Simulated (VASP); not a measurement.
**GaP: single point with PBEsol**

GaP:

```
Ga P
1.0
    -0.02058    2.72584    2.74642
     2.72584   -0.02058    2.74642
     2.70526    2.70526    0.00000
Ga P
1 1
Cartesian
  0.0000 0.0000 -0.0055
  1.3526 1.3526 1.3788
```

| Item | Value |
| --- | --- |
| Program | VASP 6.6.1 |
| Task | single point |
| Functional | PBEsol |
| Potentials or basis | VASP PAW PBE potentials, release 64 (Ga_d, P) |
| Cutoff | 500 eV |
| k mesh | 8 × 8 × 8 |
| Occupations | gaussian, width 0.01 eV |
| Spin | no spin polarisation |
| Dipole correction | no |
| Further INCAR settings | ALGO = Normal; EDIFF = 1e-06; NBANDS = 16 |

* Pressure: -1.3 GPa
* Band gap on the k mesh: 1.41 eV (least direct gap 1.60 eV)

Stress tensor (GPa, compression positive):
```
-1.11  1.01  0.00
 1.01 -1.11  0.00
 0.00  0.00 -1.69
```

Levels at points of the mesh, in eV from the valence-band top:
```tsv
k point	band 5	band 6	band 7	band 8	band 9	band 10	band 11	band 12	band 13	band 14
(0.00, 0.00, 0.00)	-14.50	-12.54	-0.12	-0.10	0.00	1.60	3.66	3.78	3.84	8.46
(0.50, 0.00, 0.00)	-14.50	-10.51	-6.74	-1.21	-1.10	1.56	4.57	4.67	8.04	10.57
(0.50, 0.50, 0.00)	-14.48	-9.60	-6.88	-2.81	-2.63	1.44	1.76	10.39	10.45	10.89
(0.00, 0.00, 0.50)	-14.49	-10.44	-6.71	-1.24	-1.22	1.41	4.54	4.55	7.96	10.63
(0.50, 0.00, 0.50)	-14.48	-9.56	-6.83	-2.78	-2.77	1.44	1.63	10.37	10.40	10.98
```

It took 78 s on 1 thread of AMD EPYC 7R43 64-Core Processor (Zen 3), with other jobs on the host, peak memory 0.15 GiB.

Caveat: the PAW data sets were made with another functional, which shifts forces and pressure a little. A k mesh can miss the band edges.
